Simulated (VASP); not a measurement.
Set up this calculation in VASP 6.6.1, as the native input.

```yaml
Task: single point
Functional: LDA
Potentials_or_basis: VASP PAW LDA potentials, release 64 (Ta_pv, Ru_pv)
Cutoff: 500 eV
k_mesh: 6 × 6 × 6
Occupations: fermi-dirac, width 0.1 eV
Spin: no spin polarisation
Dipole_correction: no
Further_INCAR_settings: ALGO = Normal; EDIFF = 1e-06; NBANDS = 20
```

The structure of TaRu lies in POSCAR:

```
TaRu
1.0
    3.1204626732      0.0000000000      0.0000000000
    0.0000000000      3.1204626732      0.0000000000
    0.0000000000      0.0000000000      3.1204626732
Ta Ru
1 1
Direct
    0.5000000000      0.5000000000      0.5000000000
    0.0000000000      0.0000000000      0.0000000000
```

These files were run (other wordings do the same):

INCAR

```
SYSTEM = TaRu
PREC = Accurate
ENCUT = 500
EDIFF = 1E-6
ISMEAR = -1
SIGMA = 0.1
LREAL = .False.
LASPH = .True.
NELM = 120
ALGO = Normal
ISIF = 2
LWAVE = .False.
LCHARG = .True.
LELF = .True.
LVHAR = .True.
NBANDS = 20
GGA_COMPAT = .False.
```

KPOINTS

```
regular mesh
0
Gamma
  6 6 6
  0 0 0
```

Potentials or basis: VASP PAW LDA potentials, release 64 (Ta_pv, Ru_pv).

Run with:

```sh
$ cat potpaw_LDA.64/Ta_pv/POTCAR potpaw_LDA.64/Ru_pv/POTCAR > POTCAR
$ mpirun -np 1 vasp_std > vasp.out
```

It gave:

The pressure is 1.0 GPa. The band gap on the k mesh is zero (an odd number of electrons rules out a gap without spin polarisation).

Caveat: spin-orbit coupling is left out, which moves the levels of the heavy elements.

Wall time 5.1 s on 1 thread of Intel Xeon 8481C, with other jobs on the host, peak memory 0.13 GiB.
